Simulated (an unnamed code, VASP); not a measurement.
# One calculation of LiH3, two programs

Contents of INCAR:

```
PREC     = Accurate       # precision mode
ENCUT    = 600            # plane-wave cutoff, eV
EDIFF    = 1E-6           # SCF threshold, eV
ISMEAR   = 0              # smearing method
SIGMA    = 0.1            # smearing width, eV
LREAL    = F              # projectors in reciprocal space
LASPH    = T              # aspherical terms in the spheres
NELM     = 60             # most SCF steps
ALGO     = Normal         # electronic algorithm
ISIF     = 3              # what is computed and relaxed
LWAVE    = F              # write WAVECAR
LCHARG   = F              # write CHGCAR
GGA      = PE             # functional
IBRION   = 2              # ionic algorithm
NSW      = 90             # ionic steps
EDIFFG   = -0.04          # ionic threshold
```

The input KPOINTS:

```
regular mesh
0
Gamma
  6 6 4
```

Contents of POSCAR:

```
LiH3
1.0
    2.8231963600      0.0000000000      0.0000000000
   -1.4115981800      2.4449597600      0.0000000000
    0.0000000000      0.0000000000      4.9389273500
Li H
1 3
Direct
    0.0000000000      0.0000000000      0.5000000000
    0.0000000000      0.0000000000      0.8026315000
    0.0000000000      0.0000000000      0.1973685000
    0.0000000000      0.0000000000      0.0000000000
```

Input for the unnamed code:

```yaml
crystal:
  lattice:
    - [2.82319636, 0.0, 0.0]
    - [-1.41159818, 2.44495976, 0.0]
    - [0.0, 0.0, 4.93892735]
  atoms:
    - { symbol: Li, position: [0.0, 0.0, 0.5] }
    - { symbol: H, position: [0.0, 0.0, 0.8026315] }
    - { symbol: H, position: [0.0, 0.0, 0.1973685] }
    - { symbol: H, position: [0.0, 0.0, 0.0] }
basis:
  ecutwfc: 420
kpoints:
  mp_grid: { grid: [6, 6, 4] }
hamiltonian:
  xc: pbe
scf:
  occupations: { method: gaussian, width: 0.1 }
  lower_state_search: "off"
output:
  forces: true
  stress: true
  eigenvalues: true
relax:
  adjacent_minimum: "off"
  f_tol: 0.04
  max_steps: 70
  cell: { stress_tol: 0.4 }
```

Alike in both runs: task relaxation of cell and atoms; functional PBE; k mesh 6 × 6 × 4; occupations gaussian, width 0.1 eV; no spin polarisation.

|  | VASP | unnamed code |
| --- | --- | --- |
| version | VASP 6.6.1 | unnamed code |
| potentials or method | VASP PAW PBE potentials, release 64 (Li_sv, H), cutoff 600 eV | scalar-relativistic, plane waves, PAW |
| valence electrons in the cell | 6 | 6 |

The unnamed code gave:

* gap on the k mesh at the Fermi level, each at its own relaxed structure (eV): 2.40
* relaxed volume (Å³/atom): 20.16
* relaxed cell length with the largest relative difference (Å): 4.157

Question: Estimate VASP's values.

Answer: gap on the k mesh at the Fermi level, each at its own relaxed structure (eV): 1.35; relaxed volume (Å³/atom): 13.63; relaxed cell length with the largest relative difference (Å): 3.436.

One of these differences is far larger than is usual between the two programs; its cause wasn't traced.

The k mesh is coarse, so the values compare programs but aren't converged. Noted on VASP's run: the cutoff is short for stress, so the pressure is rough; the volume moved by over 15 %.

Time and hardware:

- unnamed code: 5.9 s of wall time on 1 thread of an Intel Xeon 6975P-C (Granite Rapids), started by `dft run input.yaml --threads 1 --pin off --max-ram 2560MiB --backend cpu --events-out ev --progress --plain --runs-dir out`.

Each time is that of a single run on a shared host, so it is rough. The unnamed code's time covers its whole relaxation, of 13 steps. The unnamed code was a development build.
